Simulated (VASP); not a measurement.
# ZnGeP2 (I-42d) in VASP: notebook, part 2 of 2

VASP 6.6.1. Earlier steps stand in the parts before.

### 4 Single point, r2SCAN

File POSCAR:

```
ZnGeP2
1.0
   -2.7233306711      2.7233306711      5.3656199512
    2.7233306711     -2.7233306711      5.3656199512
    2.7233306711      2.7233306711     -5.3656199512
Zn Ge P
2 2 4
Direct
    0.0000000000      0.0000000000      0.0000000000
    0.7500000000      0.2500000000      0.5000000000
    0.5000000000      0.5000000000      0.0000000000
    0.2500000000      0.7500000000      0.5000000000
    0.3750000000      0.3792106962      0.5042106962
    0.6207893038      0.1250000000      0.9957893038
    0.8750000000      0.8707893038      0.4957893038
    0.1292106962      0.6250000000      0.0042106962
```

File INCAR.step1:

```
PREC = Accurate
ENCUT = 550
ISMEAR = -1
SIGMA = 0.02
LREAL = False
LASPH = True
NELM = 120
NBANDS = 46
GGA = PE
ALGO = Normal
EDIFF = 1E-5
LWAVE = True
LCHARG = False
GGA_COMPAT = False
```

File INCAR.step2:

```
PREC = Accurate
ENCUT = 550
EDIFF = 1E-6
ISMEAR = -1
SIGMA = 0.02
LREAL = False
LASPH = True
NELM = 120
ALGO = Normal
ISIF = 2
LWAVE = False
LCHARG = True
METAGGA = R2SCAN
LMIXTAU = True
LELF = True
LVHAR = True
NBANDS = 46
ISTART = 1
GGA_COMPAT = False
```

File KPOINTS:

```
regular mesh
0
Gamma
  6 6 6
```

Potentials or basis: VASP PAW PBE potentials, release 64 (Zn, Ge_d, P).

Command:

```
> cat potpaw_PBE.64/Zn/POTCAR potpaw_PBE.64/Ge_d/POTCAR potpaw_PBE.64/P/POTCAR > POTCAR
> cp INCAR.step1 INCAR
> mpirun -np 1 vasp_std > vasp.out
> cp INCAR.step2 INCAR
> mpirun -np 1 vasp_std > vasp.out
```

OUTCAR:

```text
PREC = Accurate
   ENCUT = 550
   EDIFF = 1E-6
   ISMEAR = -1
   LREAL = False
   LASPH = True
   NELM = 120
   ISIF = 2
   METAGGA = R2SCAN
   ISTART = 1

 ion  position               nearest neighbor table
   1  0.000  0.000  0.000-   5 2.36   6 2.36   8 2.36   7 2.36
   2  0.750  0.250  0.500-   8 2.36   5 2.36   7 2.36   6 2.36
   3  0.500  0.500  0.000-   5 2.33   6 2.33   7 2.33   8 2.33
   4  0.250  0.750  0.500-   5 2.33   6 2.33   7 2.33   8 2.33
   5  0.375  0.379  0.504-   3 2.33   4 2.33   2 2.36   1 2.36
   6  0.621  0.125  0.996-   3 2.33   4 2.33   2 2.36   1 2.36
   7  0.875  0.871  0.496-   3 2.33   4 2.33   1 2.36   2 2.36
   8  0.129  0.625  0.004-   3 2.33   4 2.33   1 2.36   2 2.36

  LATTYP: Found a body centered tetragonal cell.
 ALAT       =     5.4466613422
 C/A-ratio  =     1.9702418102

  Lattice vectors:

 A1 = (  -2.7233306711,   2.7233306711,   5.3656199512)
 A2 = (   2.7233306711,  -2.7233306711,   5.3656199512)
 A3 = (   2.7233306711,   2.7233306711,  -5.3656199512)

Analysis of symmetry for initial positions (statically):
=====================================================================
 Subroutine PRICEL returns:
 Original cell was already a primitive cell.

 Routine SETGRP: Setting up the symmetry group for a
 body centered tetragonal supercell.

 Subroutine GETGRP returns: Found  8 space group operations
 (whereof  4 operations were pure point group operations)
 out of a pool of 16 trial point group operations.

The static configuration has the point symmetry S_4 .
 The point group associated with its full space group is D_2d.

Analysis of symmetry for dynamics (positions and initial velocities):
=====================================================================
 Subroutine PRICEL returns:
 Original cell was already a primitive cell.

 Routine SETGRP: Setting up the symmetry group for a
 body centered tetragonal supercell.

 Subroutine GETGRP returns: Found  8 space group operations
 (whereof  4 operations were pure point group operations)
 out of a pool of 16 trial point group operations.

The dynamic configuration has the point symmetry S_4 .
 The point group associated with its full space group is D_2d.

 Subroutine INISYM returns: Found  8 space group operations
 (whereof  4 operations are pure point group operations),
 and found     1 'primitive' translations

----------------------------------------------------------------------------------------

                                     Primitive cell

  volume of cell :     159.1771

  direct lattice vectors                    reciprocal lattice vectors
    -2.723330671  2.723330671  5.365619951     0.000000000  0.183598711  0.093185877
     2.723330671 -2.723330671  5.365619951     0.183598711  0.000000000  0.093185877
     2.723330671  2.723330671 -5.365619951     0.183598711  0.183598711  0.000000000

  length of vectors
     6.604766260  6.604766260  6.604766260     0.205893405  0.205893405  0.259647787

  position of ions in fractional coordinates (direct lattice)
     0.000000000  0.000000000  0.000000000
     0.750000000  0.250000000  0.500000000
     0.500000000  0.500000000  0.000000000
     0.250000000  0.750000000  0.500000000
     0.375000000  0.379210696  0.504210696
[... 39 lines left out ...]
 Found     30 irreducible k-points:

 Following reciprocal coordinates:
            Coordinates               Weight
  0.000000  0.000000  0.000000      1.000000
  0.166667 -0.000000  0.000000      8.000000
  0.333333  0.000000  0.000000      8.000000
  0.500000 -0.000000  0.000000      4.000000
  0.166667  0.166667  0.000000      8.000000
  0.333333  0.166667  0.000000     16.000000
[... 16 lines left out ...]
 -0.333333 -0.333333  0.166667      8.000000
 -0.166667 -0.333333  0.166667      8.000000
 [... further k-points ...]
   k-points           NKPTS =     30   k-points in BZ     NKDIM =     30   number of bands    NBANDS=     46
   number of dos      NEDOS =    301   number of ions     NIONS =      8
   total plane-waves  NPLWV = 157464
   dimension x,y,z NGX =    54 NGY =   54 NGZ =   54
   dimension x,y,z NGXF=   108 NGYF=  108 NGZF=  108
   ions per type =               2   2   4
   NGX,Y,Z   is equivalent  to a cutoff of  13.59, 13.59, 13.59 a.u.
   NGXF,Y,Z  is equivalent  to a cutoff of  27.18, 27.18, 27.18 a.u.
 SYSTEM =  unknown system
   PREC   = accura    normal or accurate (medium, high low for compatibility)
   ISTART =      1    job   : 0-new  1-cont  2-samecut
   ICHARG =      0    charge: 1-file 2-atom 10-const
   ISPIN  =      1    spin polarized calculation?
   LNONCOLLINEAR =      F non collinear calculations
   LSORBIT =      F    spin-orbit coupling
   LASPH  =      T    aspherical Exc in radial PAW
   ENCUT  =  550.0 eV  40.42 Ry    6.36 a.u.  12.63 12.63 12.63*2*pi/ulx,y,z
   NELM   =    120;   NELMIN=  2; NELMDL=  0     # of ELM steps
   EDIFF  = 0.1E-05   stopping-criterion for ELM
   LREAL  =      F    real-space projection
   EDIFFG = 0.1E-04   stopping-criterion for IOM
   NSW    =      0    number of steps for IOM
   IBRION =     -1    ionic relax: 0-MD 1-quasi-New 2-CG
   NFREE  =      0    steps in history (QN), initial steepest desc. (CG)
   ISIF   =      2    stress and relaxation
   ISYM   =      2    0-nonsym 1-usesym 2-fastsym
   POTIM  = 0.5000    time-step for ionic-motion
   TEBEG  =    0.0;   TEEND  =   0.0 temperature during run
   PSTRESS=    0.0 pullay stress
   NELECT =      72.0000    total number of electrons
   NUPDOWN=      -1.0000    fix difference up-down
   EMIN   =  10.00;   EMAX   =-10.00  energy-range for DOS
   EFERMI =   0.00;   METHOD = LEGACY
   ISMEAR =    -1;   SIGMA  =   0.02  broadening in eV -4-tet -1-fermi 0-gaus
   EFERMI_NEDOS =   21; number of points for ismear=-14 and -15
   IALGO  =     38    algorithm
   IMIX   =      4    mixing-type and parameters
     AMIX     =   0.40;   BMIX     =  1.00
     AMIX_MAG =   1.60;   BMIX_MAG =  1.00
  volume/ion in A,a.u.               =      19.90       134.27
  Fermi-wavevector in a.u.,A,eV,Ry     =   1.256682  2.374785 21.487001  1.579250
  Thomas-Fermi vector in A             =   2.390378
   LORBIT       =      0    0 simple, 1 ext, 2 COOP (PROOUT), +10 PAW based schemes
   METAGGA = R2SCAN    functional components
   LHFCALC =     F    Hartree Fock is set to
   AEXX    =    0.0000 exact exchange contribution
   IVDW    =     0    specifies the selected vdW correction
   LEPSILON=     F    determine dielectric tensor
   LRPA    =     F    only Hartree local field effects (RPA)
 non-spin polarized calculation
  energy-cutoff  :      550.00
  volume of cell :      159.18
 maximum number of plane-waves:      4701
 NGX is ok and might be reduce to    54
   NGX = 25   NGY = 25   NGZ = 25

 number of electron      72.0000015 magnetization

 Free energy of the ion-electron system (eV)
  ---------------------------------------------------
  ext. energy  EPLUGINS =         0.00000000
  ---------------------------------------------------
  free energy    TOTEN  =       -83.76565387 eV

  energy without entropy =      -83.76565387  energy(sigma->0) =      -83.76565387

 E-fermi :   4.6105     XC(G=0): -10.5510

 val. band max:        4.2052007412   @ k =   0.0000   0.0000   0.0000
 cond. band min:       5.7075808127   @ k =   0.5000   0.5000   0.5000
 fundamental gap:      1.5023800715
 Fermi energy:         4.6105215761

 k-point     1 :       0.0000    0.0000    0.0000
  band No.  band energies     occupation
      1     -21.3651      2.00000
      2     -21.3637      2.00000
      3     -21.3637      2.00000
      4     -21.3583      2.00000
      5     -21.3516      2.00000
      6     -21.3516      2.00000
[... 1165 lines left out ...]
     45       9.1261      0.00000
     46       9.6475      0.00000

 [... further k-points ...]
[... 5 lines left out ...]
  --------------------------------------------------------------------------------------
  -------------------------------------------------------------------------------------
  Total       -0.0999958     -0.0999958     -0.0997813      0.0000000      0.0000000     -0.0000000
  in kB       -1.0064947     -1.0064947     -1.0043359      0.0000000      0.0000000     -0.0000000
  external PRESSURE =      -1.0057751 kB  Pullay stress =       0.0000000 kB

 VOLUME and BASIS-vectors are now :
 -----------------------------------------------------------------------------
  energy-cutoff  :      550.00
  volume of cell :      159.18
      direct lattice vectors                 reciprocal lattice vectors
    -2.723330671  2.723330671  5.365619951     0.000000000  0.183598711  0.093185877
     2.723330671 -2.723330671  5.365619951     0.183598711  0.000000000  0.093185877
     2.723330671  2.723330671 -5.365619951     0.183598711  0.183598711  0.000000000

 POSITION                                       TOTAL-FORCE (eV/Angst)
 -----------------------------------------------------------------------------------
      0.00000      0.00000      0.00000        -0.000000      0.000000      0.000000
     -0.00000      2.72333      2.68281        -0.000000      0.000000     -0.000000
      0.00000      0.00000      5.36562        -0.000000      0.000000      0.000000
      2.72333     -0.00000      2.68281        -0.000000      0.000000     -0.000000
      1.38460      1.36167      1.34140         0.011897      0.000000     -0.000000
      1.36167      4.06206     -1.34140        -0.000000     -0.011897     -0.000000
      1.33873      1.36167      6.70702        -0.011897      0.000000     -0.000000
      1.36167     -1.33873      4.02421        -0.000000      0.011897     -0.000000
 -----------------------------------------------------------------------------------
    total drift:                               -0.000001     -0.000001     -0.000000

  FREE ENERGIE OF THE ION-ELECTRON SYSTEM (eV)
  ---------------------------------------------------
  free  energy   TOTEN  =       -83.7656538687 eV

  energy  without entropy=      -83.7656538687  energy(sigma->0) =      -83.76565387
```

Wall time 44 min (1 thread of AMD EPYC 9755, shared host); peak memory 0.49 GiB.

What came out:

| Item | Value |
| --- | --- |
| Free energy | -83.7657 eV |
| Pressure | -0.1 GPa |
| Largest force | 0.012 eV/Å |
| Band gap on the k mesh | 1.50 eV (least direct gap 1.63 eV) |

Forces in eV/Å, atoms in the order of the input:
```
Zn   0.000  0.000  0.000
Zn   0.000  0.000  0.000
Ge   0.000  0.000  0.000
Ge   0.000  0.000  0.000
P    0.012  0.000  0.000
P    0.000 -0.012  0.000
P   -0.012  0.000  0.000
P    0.000  0.012  0.000
```

Caveat: the PAW data sets were made with another functional, which shifts forces and pressure a little.

### 5 The runs side by side

| level | cell | cutoff (eV) | gap on the mesh (eV) | pressure (GPa) | largest force (eV/Å) |
| --- | --- | --- | --- | --- | --- |
| PBE | a = 6.605 Å, angles 131.3, 131.3, 71.3°, 8 atoms, atomic positions A | 500 | 1.25 | 2.4 | 0.07 |
| PBE | a = 6.672 Å, angles 131.3, 131.3, 71.3°, 8 atoms, atomic positions B | 500 | 1.15 | 0.0 | 0.03 |
| r2SCAN | a = 6.605 Å, angles 131.3, 131.3, 71.3°, 8 atoms, atomic positions A | 550 | 1.50 | -0.1 | 0.01 |

Alike in all rows: task single point; potentials or basis VASP PAW PBE potentials, release 64 (Zn, Ge_d, P); no spin polarisation; k mesh 6 × 6 × 6; smearing fermi-dirac 0.02 eV.

Caveats: the PAW data sets were made with another functional, which shifts forces and pressure a little (at least some runs).

Total energies depend on the potentials used, so only differences within one code and one set of settings carry meaning.
